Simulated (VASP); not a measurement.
# Sc (Fmmm) in VASP: further runs

Runs on Sc. Level: r2SCAN. Tasks: single point.

All numbers are computed with VASP 6.6.1; they aren't measurements. Logs are shortened: lines on timing, memory, paths and dates and some standing lists are left out, and cuts for length are marked.

### 1 The cell of the first run

It takes space group Fmmm (No. 69, orthorhombic). The conventional cell has a = 4.473 Å, b = 4.541 Å, c = 4.609 Å, α = 90.00°, β = 90.00°, γ = 90.00°. Sc (site symmetry mmm) has 12 Sc at 3.19 to 3.24 Å within 4.2 Å.

### 2 Single point, r2SCAN (strain +0.0150 x Voigt [1, -1, 0, 0, 0, 0])

Input file POSCAR:

```
Sc
1.0
    0.0000000000      2.2364425000      2.2705000000
    2.3045575000      0.0000000000      2.2705000000
    2.3045575000      2.2364425000      0.0000000000
Sc
1
Direct
    0.0000000000      0.0000000000      0.0000000000
```

Input file INCAR.step1:

```
PREC     = Accurate       # precision mode
ENCUT    = 520            # plane-wave cutoff, eV
ISMEAR   = 0              # smearing method
SIGMA    = 0.15           # smearing width, eV
LREAL    = F              # projectors in reciprocal space
LASPH    = T              # aspherical terms in the spheres
NELM     = 80             # most SCF steps
NBANDS   = 12             # bands
GGA      = PE             # functional
ALGO     = Normal         # electronic algorithm
EDIFF    = 1E-4           # SCF threshold, eV
LWAVE    = T              # write WAVECAR
LCHARG   = F              # write CHGCAR
```

Input file INCAR.step2:

```
PREC     = Accurate       # precision mode
ENCUT    = 520            # plane-wave cutoff, eV
EDIFF    = 1E-7           # SCF threshold, eV
ISMEAR   = 0              # smearing method
SIGMA    = 0.15           # smearing width, eV
LREAL    = F              # projectors in reciprocal space
LASPH    = T              # aspherical terms in the spheres
NELM     = 80             # most SCF steps
ALGO     = Normal         # electronic algorithm
ISIF     = 2              # what is computed and relaxed
LWAVE    = F              # write WAVECAR
LCHARG   = F              # write CHGCAR
METAGGA  = R2SCAN         # meta-GGA
LMIXTAU  = T            
NBANDS   = 12             # bands
ISTART   = 1
```

Input file KPOINTS:

```
regular mesh
0
Gamma
  18 18 18
```

Potentials or basis: VASP PAW PBE potentials, release 64 (Sc_sv).

The run is started by

```
$ cat potpaw_PBE.64/Sc_sv/POTCAR > POTCAR
$ cp INCAR.step1 INCAR
$ mpirun -np 1 vasp_std > vasp.out
$ cp INCAR.step2 INCAR
$ mpirun -np 1 vasp_std > vasp.out
```

OUTCAR:

```text
PREC = Accurate
   ENCUT = 520
   EDIFF = 1E-7
   ISMEAR = 0
   LREAL = F
   LASPH = T
   NELM = 80
   ISIF = 2
   METAGGA = R2SCAN
   ISTART = 1

 ion  position               nearest neighbor table
   1  0.000  0.000  0.000-

  LATTYP: Found a face centered orthorhombic cell.
 ALAT       =     4.4728850000
 B/A-ratio  =     1.0152284264
 C/A-ratio  =     1.0304568528

  Lattice vectors:

 A1 = (  -2.3045575000,   0.0000000000,  -2.2705000000)
 A2 = (  -2.3045575000,   2.2364425000,   0.0000000000)
 A3 = (   0.0000000000,   2.2364425000,  -2.2705000000)

Analysis of symmetry for initial positions (statically):
=====================================================================
 Subroutine PRICEL returns:
 Original cell was already a primitive cell.

 Routine SETGRP: Setting up the symmetry group for a
 face centered orthorhombic supercell.

 Subroutine GETGRP returns: Found  8 space group operations
 (whereof  8 operations were pure point group operations)
 out of a pool of  8 trial point group operations.

The static configuration has the point symmetry D_2h.

Analysis of symmetry for dynamics (positions and initial velocities):
=====================================================================
 Subroutine PRICEL returns:
 Original cell was already a primitive cell.

 Routine SETGRP: Setting up the symmetry group for a
 face centered orthorhombic supercell.

 Subroutine GETGRP returns: Found  8 space group operations
 (whereof  8 operations were pure point group operations)
 out of a pool of  8 trial point group operations.

The dynamic configuration has the point symmetry D_2h.

 Subroutine INISYM returns: Found  8 space group operations
 (whereof  8 operations are pure point group operations),
 and found     1 'primitive' translations

----------------------------------------------------------------------------------------

                                     Primitive cell

  volume of cell :      23.4044

  direct lattice vectors                    reciprocal lattice vectors
     0.000000000  2.236442500  2.270500000    -0.216961391  0.223569352  0.220215811
     2.304557500  0.000000000  2.270500000     0.216961391 -0.223569352  0.220215811
     2.304557500  2.236442500  0.000000000     0.216961391  0.223569352 -0.220215811

  length of vectors
     3.186980594  3.235143818  3.211333107     0.381510817  0.381510817  0.381510817

  position of ions in fractional coordinates (direct lattice)
     0.000000000  0.000000000  0.000000000

  ion indices of the primitive-cell ions
   primitive index   ion index
                 1           1

----------------------------------------------------------------------------------------

 KPOINTS: regular mesh

Automatic generation of k-mesh.
 Grid dimensions read from file:
 generate k-points for:   18   18   18

 Generating k-lattice:

  Cartesian coordinates                     Fractional coordinates (reciprocal lattice)
    -0.012053411  0.012420520  0.012234212     0.055555556 -0.000000000 -0.000000000
     0.012053411 -0.012420520  0.012234212     0.000000000  0.055555556  0.000000000
     0.012053411  0.012420520 -0.012234212     0.000000000  0.000000000  0.055555556

  Length of vectors
     0.021195045  0.021195045  0.021195045

  Shift w.r.t. Gamma in fractional coordinates (k-lattice)
     0.000000000  0.000000000  0.000000000

 Subroutine IBZKPT returns following result:
 ===========================================

 Found    865 irreducible k-points:

 Following reciprocal coordinates:
            Coordinates               Weight
  0.000000  0.000000  0.000000      1.000000
  0.055556 -0.000000 -0.000000      8.000000
  0.111111 -0.000000 -0.000000      8.000000
  0.166667  0.000000  0.000000      8.000000
  0.222222  0.000000  0.000000      8.000000
  0.277778  0.000000  0.000000      8.000000
[... 16 lines left out ...]
 -0.277778  0.055556 -0.000000      8.000000
 -0.222222  0.055556  0.000000      8.000000
 [... further k-points ...]
   k-points           NKPTS =    865   k-points in BZ     NKDIM =    865   number of bands    NBANDS=     12
   number of dos      NEDOS =    301   number of ions     NIONS =      1
   total plane-waves  NPLWV =  13824
   dimension x,y,z NGX =    24 NGY =   24 NGZ =   24
   dimension x,y,z NGXF=    48 NGYF=   48 NGZF=   48
   ions per type =               1
   NGX,Y,Z   is equivalent  to a cutoff of  12.52, 12.33, 12.42 a.u.
   NGXF,Y,Z  is equivalent  to a cutoff of  25.04, 24.67, 24.85 a.u.
 SYSTEM =  unknown system
   PREC   = accura    normal or accurate (medium, high low for compatibility)
   ISTART =      1    job   : 0-new  1-cont  2-samecut
   ICHARG =      0    charge: 1-file 2-atom 10-const
   ISPIN  =      1    spin polarized calculation?
   LNONCOLLINEAR =      F non collinear calculations
   LSORBIT =      F    spin-orbit coupling
   LASPH  =      T    aspherical Exc in radial PAW
   ENCUT  =  520.0 eV  38.22 Ry    6.18 a.u.   5.93  6.02  5.97*2*pi/ulx,y,z
   NELM   =     80;   NELMIN=  2; NELMDL=  0     # of ELM steps
   EDIFF  = 0.1E-06   stopping-criterion for ELM
   LREAL  =      F    real-space projection
   EDIFFG = 0.1E-05   stopping-criterion for IOM
   NSW    =      0    number of steps for IOM
   IBRION =     -1    ionic relax: 0-MD 1-quasi-New 2-CG
   NFREE  =      0    steps in history (QN), initial steepest desc. (CG)
   ISIF   =      2    stress and relaxation
   ISYM   =      2    0-nonsym 1-usesym 2-fastsym
   POTIM  = 0.5000    time-step for ionic-motion
   TEBEG  =    0.0;   TEEND  =   0.0 temperature during run
   PSTRESS=    0.0 pullay stress
   NELECT =      11.0000    total number of electrons
   NUPDOWN=      -1.0000    fix difference up-down
   EMIN   =  10.00;   EMAX   =-10.00  energy-range for DOS
   EFERMI =   0.00;   METHOD = LEGACY
   ISMEAR =     0;   SIGMA  =   0.15  broadening in eV -4-tet -1-fermi 0-gaus
   EFERMI_NEDOS =   21; number of points for ismear=-14 and -15
   IALGO  =     38    algorithm
   IMIX   =      4    mixing-type and parameters
     AMIX     =   0.40;   BMIX     =  1.00
     AMIX_MAG =   1.60;   BMIX_MAG =  1.00
  volume/ion in A,a.u.               =      23.40       157.94
  Fermi-wavevector in a.u.,A,eV,Ry     =   1.272839  2.405317 22.043058  1.620119
  Thomas-Fermi vector in A             =   2.405695
   LORBIT       =      0    0 simple, 1 ext, 2 COOP (PROOUT), +10 PAW based schemes
   METAGGA = R2SCAN    functional components
   LHFCALC =     F    Hartree Fock is set to
   AEXX    =    0.0000 exact exchange contribution
   IVDW    =     0    specifies the selected vdW correction
   LEPSILON=     F    determine dielectric tensor
   LRPA    =     F    only Hartree local field effects (RPA)
 non-spin polarized calculation
 Gauss-broadening in eV      SIGMA  =   0.15
  energy-cutoff  :      520.00
  volume of cell :       23.40
 maximum number of plane-waves:       644
   NGX = 11   NGY = 13   NGZ = 11

 number of electron      10.9999998 magnetization

 Free energy of the ion-electron system (eV)
  ---------------------------------------------------
  ext. energy  EPLUGINS =         0.00000000
  ---------------------------------------------------
  free energy    TOTEN  =       -11.28447020 eV

  energy without entropy =      -11.26372682  energy(sigma->0) =      -11.27409851

 E-fermi :   4.1002     XC(G=0): -10.8367

 val. band max:        4.0992647195   @ k =  -0.2778   0.3333   0.1111
 cond. band min:       4.1014823177   @ k =  -0.1111   0.2222   0.3333
 fundamental gap:      0.0022175982
 Fermi energy:         4.1001710726

 k-point     1 :       0.0000    0.0000    0.0000
  band No.  band energies     occupation
      1     -47.3043      2.00000
      2     -24.7102      2.00000
      3     -24.7070      2.00000
      4     -24.7027      2.00000
      5      -1.5716      2.00000
      6       5.8802      0.00000
      7       5.9780      0.00000
      8       6.0704      0.00000
      9       7.4352      0.00000
     10       7.6315      0.00000
     11      17.3625      0.00000
     12      20.9944      0.00000

 k-point     2 :       0.0556   -0.0000   -0.0000
  band No.  band energies     occupation
      1     -47.3020      2.00000
      2     -24.7228      2.00000
      3     -24.7102      2.00000
      4     -24.7061      2.00000
      5      -1.4851      2.00000
      6       5.8620      0.00000
      7       5.9803      0.00000
      8       6.0809      0.00000
      9       7.4129      0.00000
     10       7.6039      0.00000
     11      17.4506      0.00000
     12      20.4910      0.00000

 k-point     3 :       0.1111   -0.0000   -0.0000
  band No.  band energies     occupation
      1     -47.2953      2.00000
      2     -24.7664      2.00000
      3     -24.7151      2.00000
      4     -24.7125      2.00000
      5      -1.2304      2.00000
      6       5.7008      0.00000
      7       6.0411      0.00000
      8       6.1553      0.00000
      9       7.3650      0.00000
     10       7.5377      0.00000
     11      17.6229      0.00000
     12      19.2262      0.00000
[... 286 lines left out ...]
 k-point    23 :      -0.2778    0.0556   -0.0000
  band No.  band energies     occupation
      1     -47.2531      2.00000
      2     -25.0264      2.00000
      3     -24.7643      2.00000
      4     -24.7414      2.00000
      5       0.6293      2.00000
      6       4.7066      0.00000
      7       6.0029      0.00000
      8       6.2353      0.00000
      9       7.5584      0.00000
     10       8.0055      0.00000
     11      14.4780      0.00000
     12      17.7130      0.00000

 k-point    24 :      -0.2222    0.0556    0.0000
  band No.  band energies     occupation
      1     -47.2663      2.00000
      2     -24.9443      2.00000
      3     -24.7527      2.00000
      4     -24.7306      2.00000
      5      -0.0142      2.00000
      6       4.9870      0.00000
      7       6.1106      0.00000
      8       6.3173      0.00000
      9       7.3116      0.00000
     10       7.7622      0.00000
     11      15.7299      0.00000
     12      18.0389      0.00000

 [... further k-points ...]

------------------------ aborting loop because EDIFF is reached ----------------------------------------

  FORCE on cell =-STRESS in cart. coord.  units (eV):
  Direction    XX          YY          ZZ          XY          YZ          ZX
  --------------------------------------------------------------------------------------
  -------------------------------------------------------------------------------------
  Total        0.5951455      0.6553108      0.6277423      0.0000000     -0.0000000      0.0000000
  in kB       40.7414944     44.8601896     42.9729544      0.0000000     -0.0000000      0.0000000
  external PRESSURE =      42.8582128 kB  Pullay stress =       0.0000000 kB

 VOLUME and BASIS-vectors are now :
 -----------------------------------------------------------------------------
  energy-cutoff  :      520.00
  volume of cell :       23.40
      direct lattice vectors                 reciprocal lattice vectors
     0.000000000  2.236442500  2.270500000    -0.216961391  0.223569352  0.220215811
     2.304557500  0.000000000  2.270500000     0.216961391 -0.223569352  0.220215811
     2.304557500  2.236442500  0.000000000     0.216961391  0.223569352 -0.220215811

 POSITION                                       TOTAL-FORCE (eV/Angst)
 -----------------------------------------------------------------------------------
      0.00000      0.00000      0.00000         0.000000      0.000000      0.000000
 -----------------------------------------------------------------------------------
    total drift:                                0.000000      0.000000      0.000000

  FREE ENERGIE OF THE ION-ELECTRON SYSTEM (eV)
  ---------------------------------------------------
  free  energy   TOTEN  =       -11.2844702000 eV

  energy  without entropy=      -11.2637268158  energy(sigma->0) =      -11.27409851
```

Wall time 16 min (1 thread of Intel Xeon 8259CL, shared host); peak memory 0.34 GiB.

What came out:

- Free energy: -11.2845 eV
- Pressure: 4.3 GPa
- Band gap on the k mesh: zero (an odd number of electrons rules out a gap without spin polarisation)

Levels at points of the mesh, in eV from the Fermi level:
```
           k point  band 3  band 4  band 5  band 6  band 7  band 8  band 9  band 10
(0.00, 0.00, 0.00)  -28.81  -28.80   -5.67    1.78    1.88    1.97    3.34     3.53
(0.50, 0.00, 0.00)  -28.88  -28.86   -1.89    0.15    1.64    1.84    4.35     4.45
(0.50, 0.50, 0.00)  -29.00  -28.96   -1.70   -0.66    2.07    4.40    4.56     4.72
(0.50, 0.00, 0.50)  -29.00  -28.98   -1.69   -0.72    2.32    4.41    4.61     4.69
(0.00, 0.50, 0.50)  -28.98  -28.96   -1.71   -0.61    1.82    4.41    4.60     4.68
```

Caveat: the cell differs from its parent crystal (strain +0.0150 x Voigt [1, -1, 0, 0, 0, 0]); the cell stands under pressure; the PAW data sets were made with another functional, which shifts forces and pressure a little.

### 3 Single point, r2SCAN (strain +0.0075 x Voigt [1, -1, 0, 0, 0, 0])

Input file POSCAR:

```
Sc
1.0
    0.0000000000      2.2534712500      2.2705000000
    2.2875287500      0.0000000000      2.2705000000
    2.2875287500      2.2534712500      0.0000000000
Sc
1
Direct
    0.0000000000      0.0000000000      0.0000000000
```

Input file INCAR.step1:

```
SYSTEM = Sc
  ALGO = Normal
  EDIFF = 1E-4
  ENCUT = 520
  GGA = PE
  ISMEAR = 0
  LASPH = .TRUE.
  LCHARG = .FALSE.
  LREAL = .FALSE.
  LWAVE = .TRUE.
  NBANDS = 12
  NELM = 80
  PREC = Accurate
  SIGMA = 0.15
```

Input file INCAR.step2:

```
SYSTEM = Sc
  ALGO = Normal
  EDIFF = 1E-7
  ENCUT = 520
  ISIF = 2
  ISMEAR = 0
  ISTART = 1
  LASPH = .TRUE.
  LCHARG = .FALSE.
  LMIXTAU = .TRUE.
  LREAL = .FALSE.
  LWAVE = .FALSE.
  METAGGA = R2SCAN
  NBANDS = 12
  NELM = 80
  PREC = Accurate
  SIGMA = 0.15
```

Input file KPOINTS:

```
k-points
0
G
  18 18 18
  0 0 0
```

Potentials or basis: VASP PAW PBE potentials, release 64 (Sc_sv).

The run is started by

```
$ cat potpaw_PBE.64/Sc_sv/POTCAR > POTCAR
$ cp INCAR.step1 INCAR
$ mpirun -np 1 vasp_std > vasp.out
$ cp INCAR.step2 INCAR
$ mpirun -np 1 vasp_std > vasp.out
```

Run time: 16 min. Hardware: 1 thread of Intel Xeon 8259CL, shared host; peak memory 0.34 GiB.

It converged, with:

* Free energy: -11.2849 eV
* Pressure: 4.3 GPa
* Band gap on the k mesh: zero (an odd number of electrons rules out a gap without spin polarisation)

Stress tensor (GPa, compression positive):
```
4.18 0.00 0.00
0.00 4.39 0.00
0.00 0.00 4.29
```

Levels at points of the mesh, in eV from the Fermi level:
```csv
k point,band 2,band 3,band 4,band 5,band 6,band 7,band 8,band 9
"(0.00, 0.00, 0.00)",-28.81,-28.81,-28.80,-5.67,1.83,1.87,1.92,3.39
"(0.50, 0.00, 0.00)",-29.30,-28.87,-28.87,-1.89,0.15,1.69,1.79,4.38
"(0.50, 0.50, 0.00)",-29.26,-28.99,-28.97,-1.70,-0.66,2.06,4.41,4.61
"(0.50, 0.00, 0.50)",-29.27,-28.99,-28.98,-1.70,-0.69,2.19,4.41,4.63
"(0.00, 0.50, 0.50)",-29.26,-28.98,-28.97,-1.71,-0.64,1.94,4.41,4.63
```

Caveat: the cell differs from its parent crystal (strain +0.0075 x Voigt [1, -1, 0, 0, 0, 0]); the cell stands under pressure; the PAW data sets were made with another functional, which shifts forces and pressure a little.
